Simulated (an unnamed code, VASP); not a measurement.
# One calculation of HC6, two programs

```xyz
14
Lattice="4.9327 0.0000 0.0000 0.0000 8.5223 0.0000 0.0000 0.0000 22.9416" Properties=species:S:1:pos:R:3 pbc="T T T"
C     0.0000    0.0000    4.0000
C     2.4663    0.0000    4.0000
C     1.2332    0.0000    4.7120
C     3.6995    0.0000    4.7120
C     1.2332    0.0000    6.1359
C     3.6995    0.0000    6.1359
C     0.0000    0.0000    6.8300
C     2.4663    0.0000    6.8300
C     0.0000    0.0000    8.3191
C     2.4663    0.0000    8.3191
C     1.2332    0.0000    8.9416
C     3.6995    0.0000    8.9416
H    -0.7084    8.5223   10.3516
H     1.9416    8.5223   10.3516
```

Alike in both runs: task single point; functional PBE; k mesh 6 × 3 × 1; occupations gaussian, width 0.1 eV; no spin polarisation.

|  | VASP | unnamed code |
| --- | --- | --- |
| version | VASP 6.6.1 | unnamed code |
| potentials or method | VASP PAW PBE potentials, release 64 (C, H) | scalar-relativistic, plane waves, PAW |
| plane-wave cutoff (eV) | 520 | 420 |
| valence electrons in the cell | 50 | 50 |

```csv
,VASP,unnamed code,unnamed code less VASP
gap on the k mesh at the Fermi level (eV),none,none,-
rms of the force components (eV/Å),1.797,1.796,-0.0003
```

Atom by atom the forces differ by 0.014 eV/Å (rms over components). A gap of «none» marks a metal or a gap that the smearing closes. The functional is the same, so the differences come from potentials, cutoffs and numerics.

How long it took:

- unnamed code: 45 s of wall time on 1 thread of an Arm Neoverse V2, started by `dft run input.yaml --threads 1 --pin off --max-ram 3072MiB --backend cpu --events-out ev --progress --plain --runs-dir out`.

Each time is that of a single run on a host shared with other jobs, which can slow it. A run may also have computed things that aren't shown. The unnamed code was a development build.
